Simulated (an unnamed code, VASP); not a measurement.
One calculation of In3Sb, two programs

```
In Sb
1.0
     4.83696    0.00000    0.00000
     0.00000    4.83696    0.00000
     0.00000    0.00000    4.83696
In Sb
3 1
Direct
  0.50000 0.50000 0.00000
  0.50000 0.00000 0.50000
  0.00000 0.50000 0.50000
  0.00000 0.00000 0.00000
```

Alike in both runs: task single point; functional PBEsol; k mesh 12 × 12 × 12; occupations gaussian, width 0.1 eV; no spin polarisation.

|  | VASP | unnamed code |
| --- | --- | --- |
| version | VASP 6.6.1 | unnamed code |
| potentials or method | VASP PAW PBE potentials, release 64 (In_d, Sb) | scalar-relativistic, plane waves, PAW |
| plane-wave cutoff (eV) | 520 | 420 |
| valence electrons in the cell | 44 | 54 |

The unnamed code gave:

| Item | Value |
| --- | --- |
| gap on the k mesh at the Fermi level (eV) | none |
| pressure (GPa) | -2.8 |

**Question.** Which values does VASP return?

**Answer.** gap on the k mesh at the Fermi level (eV): none; pressure (GPa): -2.9.

VASP's potentials were made for PBE, not for PBEsol. A gap of «none» marks a metal or a gap that the smearing closes. VASP's potentials hold 44 valence electrons a cell and the unnamed code's 54, so a difference there can come from the potentials and not from the codes.

Spin-orbit coupling is off throughout.

Run times:

- unnamed code: 19 s of wall time on 1 thread of an Intel Xeon at 2.7 GHz, started by `dft run input.yaml --threads 1 --pin off --max-ram 2560MiB --backend cpu --events-out ev --progress --plain --runs-dir out`.

Each run was timed once on a shared host, so it is rough. A time includes anything else that the run computed. The unnamed code was a development build.
